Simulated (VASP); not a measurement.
MgGa15N15 (a cell with a defect), 31 atoms in the cell. The cell holds a defect, 31 atoms: a = 6.437 Å, b = 6.437 Å, c = 10.487 Å, α = 90.00°, β = 90.00°, γ = 120.00°. 

| Property | Result |
| --- | --- |
| Program | VASP 6.6.1 |
| Task | single point |
| Functional | PBE |
| Potentials or basis | VASP PAW PBE potentials, release 64 (Ga_d, N, Mg) |
| Cutoff | 520 eV |
| k mesh | 1 × 1 × 1, shifted |
| Occupations | gaussian, width 0.01 eV |
| Spin | no spin polarisation |
| Dipole correction | no |
| Further INCAR settings | LREAL = Auto; ALGO = Normal; EDIFF = 1e-06; NBANDS = 157 |

Potentials or basis: VASP PAW PBE potentials, release 64 (Ga_d, N, Mg).

Command:

```console
$ cat potpaw_PBE.64/Ga_d/POTCAR potpaw_PBE.64/N/POTCAR potpaw_PBE.64/Mg/POTCAR > POTCAR
$ mpirun -np 1 vasp_std > vasp.out
```

Hardware: 1 thread of AMD EPYC 7R43 64-Core Processor (Zen 3) (shared host).

How long does it take, and how much memory?

Wall time 21 min on 1 thread of AMD EPYC 7R43 64-Core Processor (Zen 3), on a shared host, peak memory 0.52 GiB. Counts: scf iterations 19, k points 6.
